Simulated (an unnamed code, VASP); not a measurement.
# Bi: VASP beside the unnamed code

The input INCAR:

```
  PREC = Accurate
  ENCUT = 520
  EDIFF = 1E-7
  ISMEAR = 1
  SIGMA = 0.1
  LREAL = False
  LASPH = True
  NELM = 80
  ALGO = Normal
  ISIF = 2
  LWAVE = False
  LCHARG = False
  GGA = CA
  NBANDS = 22
```

File KPOINTS:

```
regular mesh
0
Gamma
  9 9 9
```

File POSCAR:

```
Bi
1.0
    2.2451514826      1.2962388128      3.8388382945
   -2.2451514826      1.2962388128      3.8388382945
    0.0000000000     -2.5924776257      3.8388382945
Bi
2
Direct
    0.2371145469      0.2371145469      0.2371145469
    0.7628854531      0.7628854531      0.7628854531
```

Input for the unnamed code:

```yaml
crystal:
  lattice:
    - [2.2451514826, 1.2962388128, 3.8388382945]
    - [-2.2451514826, 1.2962388128, 3.8388382945]
    - [0.0, -2.5924776257, 3.8388382945]
  atoms:
    - { symbol: Bi, position: [0.2371145469, 0.2371145469, 0.2371145469] }
    - { symbol: Bi, position: [0.7628854531, 0.7628854531, 0.7628854531] }
hamiltonian:
  xc: lda
  pseudopotentials:
    kind: paw
    paw:
      Bi: "pseudopotentials/Bi.paw"
basis:
  ecutwfc: 420
  fft_grid_basis: typed
kpoints:
  mp_grid: { grid: [9, 9, 9], shift: [0, 0, 0] }
magnetization:
  spin_polarized: false
scf:
  occupations: { method: methfessel_paxton, width: 0.1 }
  lower_state_search: "off"
output:
  stress: true
  write_density: true
  write_potential: true
  elf: true
  volumetric_format: npy
```

Alike in both runs: task single point; functional LDA; k mesh 9 × 9 × 9; occupations methfessel-paxton of order 1, width 0.1 eV; no spin polarisation.

```csv
,VASP,unnamed code
version,VASP 6.6.1,unnamed code
potentials or method,"VASP PAW LDA potentials, release 64 (Bi_d), cutoff 520 eV","plane waves (420 eV) with PAW, scalar-relativistic"
valence electrons in the cell,30,30
```

VASP gave:

| Property | Result |
| --- | --- |
| pressure (GPa) | 0.1 |
| traceless stress, the component that is largest in VASP (GPa) | -0.08 |

**Question.** Estimate the unnamed code's values.

**Answer.** Pressure (GPa): 0.0; traceless stress, the component that is largest in VASP (GPa): -0.07.

LDA's correlation is that of Perdew and Zunger in VASP and of Perdew and Wang (1992) in the unnamed code.

Neither program's run includes spin-orbit coupling.

Cost of the runs:

|  | VASP | unnamed code |
| --- | --- | --- |
| wall time | not given | 7.5 s |
| run on | 1 core | 2 threads |
| processor | Intel Xeon 6975P-C (Granite Rapids) | Arm Neoverse N1 |
| launch command | `mpirun -np 1 vasp_std > vasp.out` | `dft run input.yaml --threads 2 --pin off --max-ram 5120MiB --backend cpu --events-out ev --progress --plain --runs-dir out` |

Each time is that of a single run on a shared host, so it is rough. A run may also have computed things that aren't shown. The unnamed code was a development build.
